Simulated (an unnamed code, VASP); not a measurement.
**One calculation of SiO2, two programs**

```
CELL_PARAMETERS angstrom
7.30055 0.00000 0.00000
-3.65028 6.32246 0.00000
0.00000 0.00000 7.00512
ATOMIC_POSITIONS crystal
Si 0.53386 0.76693 0.41667
Si 0.46614 0.23307 0.91667
Si 0.23307 0.46614 0.75000
Si 0.76693 0.23307 0.58333
Si 0.76693 0.53386 0.25000
Si 0.23307 0.76693 0.08333
O 0.61233 0.38767 0.08333
O 0.00000 0.68290 0.16667
O 0.77535 0.38767 0.41667
O 0.68290 0.68290 0.33333
O 0.31710 0.31710 0.83333
O 0.61233 0.22465 0.75000
O 0.22465 0.61233 0.91667
O 0.31710 0.00000 0.00000
O 0.00000 0.31710 0.66667
O 0.38767 0.77535 0.25000
O 0.38767 0.61233 0.58333
O 0.68290 0.00000 0.50000
```

Alike in both runs: task electric field gradients; functional PBE; k mesh 3 × 3 × 3; occupations fermi-dirac, width 0.02 eV; no spin polarisation.

|  | VASP | unnamed code |
| --- | --- | --- |
| version | VASP 6.6.1 | unnamed code |
| potentials or method | VASP PAW PBE potentials, release 64 (Si, O) | plane-wave PAW, scalar-relativistic |
| plane-wave cutoff (eV) | 520 | 420 |
| valence electrons in the cell | 96 | 96 |

The unnamed code gave:

```
gap on the k mesh at the Fermi level (eV)            : 5.71
pressure (GPa)                                       : 3.6
rms of the force components (eV/Å)                   : 0.062
size of Vzz on the site where it differs most (V/Å²) : 105.2
```

Question: Estimate VASP's values.

Answer: gap on the k mesh at the Fermi level (eV): 5.71; pressure (GPa): 3.6; rms of the force components (eV/Å): 0.058; size of Vzz on the site where it differs most (V/Å²): 96.6.

Atom by atom the forces differ by 0.006 eV/Å (rms over components).

How long it took:

- unnamed code: 9 s of wall time on 1 thread of an AMD EPYC 9R14 (Zen 4), started by `dft run input.yaml --threads 1 --pin off --max-ram 3072MiB --backend cpu --events-out ev --progress --plain --runs-dir out`.

Each time is that of a single run on a host shared with other jobs, which can slow it. A run may also have computed things that aren't shown. The unnamed code was a development build. These times show the scale of the cost.
